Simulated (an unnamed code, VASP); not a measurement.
**One calculation of Hf4F, two programs**

INCAR

```
PREC = Accurate ; ENCUT = 640
EDIFF = 1E-6 ; ISMEAR = 0
SIGMA = 0.1 ; LREAL = False
LASPH = True ; NELM = 300
ALGO = Normal ; ISIF = 2
LWAVE = False ; LCHARG = True
LDIPOL = True ; IDIPOL = 3
DIPOL = 0.5 0.5 0.372 ; GGA = PE
LVHAR = True ; LVACPOTAV = True
NBANDS = 32 ; GGA_COMPAT = False
NELMDL = -8 ; AMIX = 0.1
BMIX = 1E-4 ; AMIX_MAG = 0.4
BMIX_MAG = 1E-4 ; KPAR = 4
```

The input KPOINTS:

```
Automatic mesh
0
Gamma
  9 9 1
```

Contents of POSCAR:

```
Hf4F
1.0
    3.2048170381      0.0000000000      0.0000000000
   -1.6024085190      2.7754529695      0.0000000000
    0.0000000000      0.0000000000     24.5281466259
Hf F
4 1
Direct
    0.6666666667      0.3333333333      0.1630779553
    0.3333333333      0.6666666667      0.2663815885
    0.6666666667      0.3333333333      0.3732987945
    0.3333333333      0.6666666667      0.4699966451
    1.0000000000      0.0000000000      0.5870050781
```

Input for the unnamed code:

```yaml
crystal:
  lattice:
    - [3.2048170381, 0.0, 0.0]
    - [-1.602408519, 2.7754529695, 0.0]
    - [0.0, 0.0, 24.5281466259]
  atoms:
    - { symbol: Hf, position: [0.6666666667, 0.3333333333, 0.1630779553] }
    - { symbol: Hf, position: [0.3333333333, 0.6666666667, 0.2663815885] }
    - { symbol: Hf, position: [0.6666666667, 0.3333333333, 0.3732987945] }
    - { symbol: Hf, position: [0.3333333333, 0.6666666667, 0.4699966451] }
    - { symbol: F, position: [1.0, 0.0, 0.5870050781] }
basis:
  ecutwfc: 420
kpoints:
  mp_grid: { grid: [9, 9, 1] }
hamiltonian:
  xc: pbe
scf:
  occupations: { method: gaussian, width: 0.1 }
output:
  forces: true
  eigenvalues: true
efield:
  axis: 3
  dipole_correction: true
  ramp_width: 0.04
```

Alike in both runs: task single point; functional PBE; k mesh 9 × 9 × 1; occupations gaussian, width 0.1 eV; no spin polarisation.

|  | VASP | unnamed code |
| --- | --- | --- |
| version | VASP 6.6.1 | unnamed code |
| potentials or method | VASP PAW PBE potentials, release 64 (Hf_pv, F) | scalar-relativistic, plane waves, PAW |
| plane-wave cutoff (eV) | 640 | 420 |
| valence electrons in the cell | 47 | 111 |

```csv
,VASP,unnamed code,unnamed code less VASP
gap on the k mesh at the Fermi level (eV),none,none,-
rms of the force components (eV/Å),0.950,0.960,+0.0101
"work function, face that differs most (eV)",10.70,10.69,-0.006
```

Atom by atom the forces differ by 0.021 eV/Å (rms over components). A gap of «none» marks a metal or a gap that the smearing closes. VASP's potentials hold 47 valence electrons a cell and the unnamed code's 111, so a difference there can come from the potentials and not from the codes.

Spin-orbit coupling is off throughout.

How long it took:

|  | unnamed code | VASP |
| --- | --- | --- |
| wall time | 20 s | not given |
| run on | 1 thread | 4 cores (one MPI rank each) |
| processor | Arm Neoverse V2 | Intel Xeon Platinum 8259CL (Skylake/Cascade Lake) |
| launch command | `dft run input.yaml --threads 1 --pin off --max-ram 3072MiB --backend cpu --events-out ev --progress --plain --runs-dir out` | `mpirun -np 4 vasp_std > vasp.out` |

Each time is that of a single run on a host shared with other jobs, which can slow it. A time includes anything else that the run computed. The unnamed code was a development build.
